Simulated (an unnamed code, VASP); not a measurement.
# Ru: VASP beside the unnamed code

```xyz
2
Lattice="2.7058 0.0000 0.0000 -1.3529 2.3433 0.0000 0.0000 0.0000 4.2819" Properties=species:S:1:pos:R:3 pbc="T T T"
Ru    1.3529    0.7811    3.2114
Ru    0.0000    1.5622    1.0705
```

Alike in both runs: functional LDA; k mesh 11 × 11 × 6; occupations fermi-dirac, width 0.05 eV; non-collinear spin, spin-orbit coupling.

|  | VASP | unnamed code |
| --- | --- | --- |
| version | VASP 6.6.1 | unnamed code |
| potentials or method | VASP PAW LDA potentials, release 64 (Ru_pv) | unnamed-code PAW |
| plane-wave cutoff (eV) | 520 | 420 |
| valence electrons in the cell | 28 | 32 |
| task | single point | band structure |

|  | VASP | unnamed code | unnamed code less VASP |
| --- | --- | --- | --- |
| pressure (GPa) | -11.2 | -12.1 | -0.92 |
| traceless stress, the component that is largest in VASP (GPa) | -0.51 | -0.59 | -0.081 |

LDA's correlation is that of Perdew and Zunger in VASP and of Perdew and Wang (1992) in the unnamed code. VASP's potentials hold 28 valence electrons a cell and the unnamed code's 32, so a difference there can come from the potentials and not from the codes.

Cost of the runs:

|  | VASP | unnamed code |
| --- | --- | --- |
| wall time | not given | 21 s |
| run on | 1 core | 2 threads |
| processor | Intel Xeon 6975P-C (Granite Rapids) | Arm Neoverse V2 |
| launch command | `mpirun -np 1 vasp_ncl > vasp.out` | `dft run input.yaml --threads 2 --pin off --max-ram 5120MiB --backend cpu --events-out ev --progress --plain --runs-dir out` |

Each run was timed once on a host shared with other jobs, which can slow it. A time includes anything else that the run computed. The unnamed code was a development build. These times show the scale of the cost.
